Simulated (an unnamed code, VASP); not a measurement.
**Two plane-wave programs on TiAl5**

File INCAR:

```
PREC = Accurate
ENCUT = 520
EDIFF = 1E-6
ISMEAR = 0
SIGMA = 0.1
LREAL = F
LASPH = T
NELM = 80
ALGO = Normal
ISIF = 2
LWAVE = F
LCHARG = T
GGA = PE
LELF = T
LVHAR = T
NBANDS = 22
```

File KPOINTS:

```
regular mesh
0
Gamma
  6 6 2
```

POSCAR

```
TiAl5
1.0
    3.0263193000      0.0000000000      0.0000000000
   -1.5131596500      2.6208693900      0.0000000000
    0.0000000000      0.0000000000     12.6617081400
Ti Al
1 5
Direct
    0.6666666700      0.3333333300      0.3387037800
    0.0000000000      0.0000000000      0.0000000000
    0.3333333300      0.6666666700      0.1612962200
    0.3333333300      0.6666666700      0.5161113300
    0.6666666700      0.3333333300      0.6774075500
    0.3333333300      0.6666666700      0.8387037800
```

Input for the unnamed code:

```yaml
crystal:
  lattice:
    - [3.0263193, 0.0, 0.0]
    - [-1.51315965, 2.62086939, 0.0]
    - [0.0, 0.0, 12.66170814]
  atoms:
    - { symbol: Ti, position: [0.66666667, 0.33333333, 0.33870378] }
    - { symbol: Al, position: [0.0, 0.0, 0.0] }
    - { symbol: Al, position: [0.33333333, 0.66666667, 0.16129622] }
    - { symbol: Al, position: [0.33333333, 0.66666667, 0.51611133] }
    - { symbol: Al, position: [0.66666667, 0.33333333, 0.67740755] }
    - { symbol: Al, position: [0.33333333, 0.66666667, 0.83870378] }
basis:
  ecutwfc: 420
kpoints:
  mp_grid: { grid: [6, 6, 2] }
hamiltonian:
  xc: pbe
scf:
  occupations: { method: gaussian, width: 0.1 }
  lower_state_search: "off"
output:
  forces: true
  stress: true
  eigenvalues: true
```

Alike in both runs: task single point; functional PBE; k mesh 6 × 6 × 2; occupations gaussian, width 0.1 eV; no spin polarisation.

```csv
,VASP,unnamed code
version,VASP 6.6.1,unnamed code
potentials or method,"VASP PAW PBE potentials, release 64 (Ti_sv, Al)","scalar-relativistic, plane waves, PAW"
plane-wave cutoff (eV),520,420
valence electrons in the cell,27,27
```

The unnamed code gave:

- gap on the k mesh at the Fermi level (eV): none
- pressure (GPa): 1.9
- traceless stress, the component that is largest in VASP (GPa): 6.81
- rms of the force components (eV/Å): 0.324

Task: What did VASP give for the same quantities?

Result: gap on the k mesh at the Fermi level (eV): none; pressure (GPa): 1.8; traceless stress, the component that is largest in VASP (GPa): 6.80; rms of the force components (eV/Å): 0.323.

Atom by atom the forces differ by 0.001 eV/Å (rms over components). A gap of «none» marks a metal or a gap that the smearing closes. The functional is the same, so the differences come from potentials, cutoffs and numerics.

The k mesh is coarse, so the values compare programs but aren't converged.

How long it took:

- unnamed code: 1.3 s of wall time on 1 thread of an AMD EPYC 9R45 (Zen 5), started by `dft run input.yaml --threads 1 --pin off --max-ram 2560MiB --backend cpu --events-out ev --progress --plain --runs-dir out`.

Each time is that of a single run on a host shared with other jobs, which can slow it. A run may also have computed things that aren't shown. The unnamed code was a development build. These times show the scale of the cost.
